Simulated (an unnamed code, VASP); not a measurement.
**BN: VASP beside the unnamed code**

File POSCAR:

```
BN
1.0
    2.5439499996      0.0000000000      0.0000000000
   -1.2719749998      2.2031253256      0.0000000000
    0.0000000000      0.0000000000      4.0815808813
B N
2 2
Direct
    0.3333333333      0.6666666667     -0.0000904068
    0.6666666667      0.3333333333      0.4999095932
    0.3333333333      0.6666666667      0.3750904068
    0.6666666667      0.3333333333      0.8750904068
```

File INCAR.step1:

```
SYSTEM = BN
PREC = Accurate
ENCUT = 1460
ISMEAR = 0
SIGMA = 0.01
LREAL = .False.
LASPH = .True.
NELM = 120
NBANDS = 16
GGA = PE
ALGO = Normal
EDIFF = 1E-5
LWAVE = .True.
LCHARG = .False.
GGA_COMPAT = .False.
```

INCAR.step2

```
SYSTEM = BN
PREC = Accurate
ENCUT = 1460
EDIFF = 1E-6
ISMEAR = 0
SIGMA = 0.01
LREAL = .False.
LASPH = .True.
NELM = 120
ALGO = Normal
ISIF = 2
LWAVE = .False.
LCHARG = .False.
METAGGA = R2SCAN
LMIXTAU = .True.
NBANDS = 16
ISTART = 1
GGA_COMPAT = .False.
```

File KPOINTS:

```
regular mesh
0
Gamma
  12 12 6
  0 0 0
```

Input for the unnamed code:

```yaml
crystal:
  lattice:
    - [2.5439499996, 0.0, 0.0]
    - [-1.2719749998, 2.2031253256, 0.0]
    - [0.0, 0.0, 4.0815808813]
  atoms:
    - { symbol: B, position: [0.3333333333, 0.6666666667, -9.04068e-05] }
    - { symbol: B, position: [0.6666666667, 0.3333333333, 0.4999095932] }
    - { symbol: "N", position: [0.3333333333, 0.6666666667, 0.3750904068] }
    - { symbol: "N", position: [0.6666666667, 0.3333333333, 0.8750904068] }
kpoints:
  mp_grid: { grid: [12, 12, 6] }
  band_path:
    path:
      - [0.0, 0.0, 0.0]
      - [0.5, 0.0, 0.0]
      - [0.3333333333, 0.3333333333, 0.0]
      - [0.0, 0.0, 0.5]
      - [0.5, 0.0, 0.5]
      - [0.3333333333, 0.3333333333, 0.5]
      - [0.1, 0.0, 0.0]
    npoints: 1
hamiltonian:
  xc: r2scan
scf:
  occupations: { method: fixed }
  n_extra_bands: 5
output:
  forces: true
  stress: true
  eigenvalues: true
```

Change from the starting cell: uniaxial_z strain -3.0%.

Alike in both runs: task single point; functional r2SCAN; k mesh 12 × 12 × 6; no spin polarisation.

|  | VASP | unnamed code |
| --- | --- | --- |
| version | VASP 6.6.1 | unnamed code |
| potentials or method | VASP PAW PBE potentials, release 64 (B_h, N_h) | plane waves, PAW |
| plane-wave cutoff (eV) | 1460 | 500 |
| occupations | gaussian, width 0.01 eV | fixed |
| valence electrons in the cell | 16 | 16 |

The unnamed code gave:

- gap on the k mesh at the Fermi level (eV): 5.86
- pressure (GPa): 13.2
- traceless stress, the component that is largest in VASP (GPa): 22.30

**Question.** Estimate VASP's values.

**Answer.** gap on the k mesh at the Fermi level (eV): 5.85; pressure (GPa): 12.6; traceless stress, the component that is largest in VASP (GPa): 22.36.

VASP's potentials were made for PBE, not for r2SCAN.

Cost of the runs:

|  | VASP | unnamed code |
| --- | --- | --- |
| wall time | not given | 2.2 s |
| run on | 1 core | 2 threads |
| processor | AMD EPYC 7R43 (Zen 3) | AMD EPYC 7R13 (Zen 3) |
| launch command | `mpirun -np 1 vasp_std > vasp.out` | `dft run input.yaml --threads 2 --pin off --max-ram 20275MiB --backend cpu --events-out ev --progress --plain --runs-dir out` |

Each time is that of a single run on a shared host, so it is rough. A run may also have computed things that aren't shown. The unnamed code was a development build. These times show the scale of the cost.
